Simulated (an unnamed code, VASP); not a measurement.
**Two plane-wave programs on V**

Contents of INCAR:

```
SYSTEM = V
  ALGO = Normal
  EDIFF = 1E-6
  ENCUT = 520
  GGA = PE
  ISIF = 2
  ISMEAR = 0
  ISPIN = 2
  LASPH = .TRUE.
  LCHARG = .TRUE.
  LELF = .TRUE.
  LMAXMIX = 4
  LORBIT = 11
  LREAL = .FALSE.
  LVHAR = .TRUE.
  LWAVE = .FALSE.
  MAGMOM = 0.05
  NBANDS = 16
  NELM = 150
  PREC = Accurate
  SIGMA = 0.05
```

File KPOINTS:

```
k-points
0
G
  20 20 20
  0 0 0
```

The input POSCAR:

```
V
1.0
   -1.4963083035      1.4963083035      1.4963083035
    1.4963083035     -1.4963083035      1.4963083035
    1.4963083035      1.4963083035     -1.4963083035
V
1
Direct
    0.0000000000      0.0000000000      0.0000000000
```

Input for the unnamed code:

```yaml
crystal:
  lattice:
    - [-1.4963083035, 1.4963083035, 1.4963083035]
    - [1.4963083035, -1.4963083035, 1.4963083035]
    - [1.4963083035, 1.4963083035, -1.4963083035]
  atoms:
    - { symbol: V, position: [0.0, 0.0, 0.0], spin: 0.05 }
basis:
  ecutwfc: 420
  ecutrho_ratio: 4
kpoints:
  mp_grid: { grid: [20, 20, 20] }
hamiltonian:
  xc: pbe
scf:
  occupations: { method: gaussian, width: 0.05 }
output:
  forces: true
  stress: true
  eigenvalues: true
  populations: true
magnetization:
  spin_polarized: true
```

Alike in both runs: task single point; functional PBE; k mesh 20 × 20 × 20; occupations gaussian, width 0.05 eV; collinear spin.

|  | VASP | unnamed code |
| --- | --- | --- |
| version | VASP 6.6.1 | unnamed code |
| potentials or method | VASP PAW PBE potentials, release 64 (V_sv) | scalar-relativistic, plane waves, PAW |
| plane-wave cutoff (eV) | 520 | 420 |
| valence electrons in the cell | 13 | 13 |

```csv
,VASP,unnamed code,unnamed code less VASP
gap on the k mesh at the Fermi level (eV),none,none,-
pressure (GPa),1.0,0.8,-0.25
net moment per atom (μB),0.00,0.00,0.000
```

A gap of «none» marks a metal or a gap that the smearing closes. With one functional, cell and mesh, what is left measures potentials, basis and numerics. The unnamed code's warnings: seeded moment not kept.
